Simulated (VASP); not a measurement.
## H2Pb6O7: single point with LDA

H2Pb6O7, a slab with vacuum:

```
Pb O H
1.0
     5.62150    0.00000    0.00000
    -2.81075    5.75594    0.00000
     0.00000    0.00000   18.71710
Pb O H
6 7 2
Direct
  0.71538 0.93387 0.12724
  0.40043 0.30086 0.08770
  0.46821 0.33684 0.28006
  0.06868 0.58236 0.18008
  0.05670 0.56796 0.37630
  0.78269 0.96863 0.28576
  0.00000 0.00000 0.05343
  0.50000 0.00000 0.05343
  0.66795 0.28779 0.18634
  0.15725 0.27700 0.20472
  0.38966 0.65452 0.31044
  0.88852 0.66204 0.28509
  0.16580 0.97328 0.40174
  0.33586 0.09670 0.37880
  0.12610 0.02940 0.44658
```

- Program: VASP 6.6.1
- Task: single point
- Functional: LDA
- Potentials or basis: VASP PAW LDA potentials, release 64 (Pb_d, O, H)
- Cutoff: 520 eV
- k mesh: 3 × 3 × 1
- Occupations: gaussian, width 0.02 eV
- Spin: no spin polarisation
- Dipole correction: no
- Further INCAR settings: LREAL = Auto; ALGO = Normal; EDIFF = 1e-06; NBANDS = 77

```yaml
Largest_force: 2.443 eV/Å
Band_gap_on_the_k_mesh: 0.03 eV
```

Forces in eV/Å, atoms in the order of the input:
```
Pb   0.003  0.006  0.087
Pb   0.078 -2.149 -1.157
Pb   0.048 -0.066  0.098
Pb   0.049  0.083 -0.048
Pb   0.017 -0.102 -0.016
Pb  -0.044  0.063 -0.182
O    1.156  1.040  0.631
O   -1.325  1.030  0.332
O    0.022  0.013 -0.028
O    0.017  0.008 -0.052
O    0.021  0.041 -0.091
O   -0.021  0.067 -0.037
O    0.417  0.103 -0.009
H   -0.547 -0.330  0.342
H    0.107  0.192  0.131
```

Levels at points of the mesh, in eV from the valence-band top:
```csv
k point,band 62,band 63,band 64,band 65,band 66,band 67
"(0.00, 0.00, 0.00)",-1.33,-1.05,0.00,0.82,1.03,1.76
```

Run time: 6 min on 1 thread of Intel(R) Xeon(R) 6975P-C (Granite Rapids) (shared host), peak memory 0.5 GiB.

Caveat: there is no dipole correction, which matters where the two faces differ; spin-orbit coupling is left out, which moves the levels of the heavy elements.
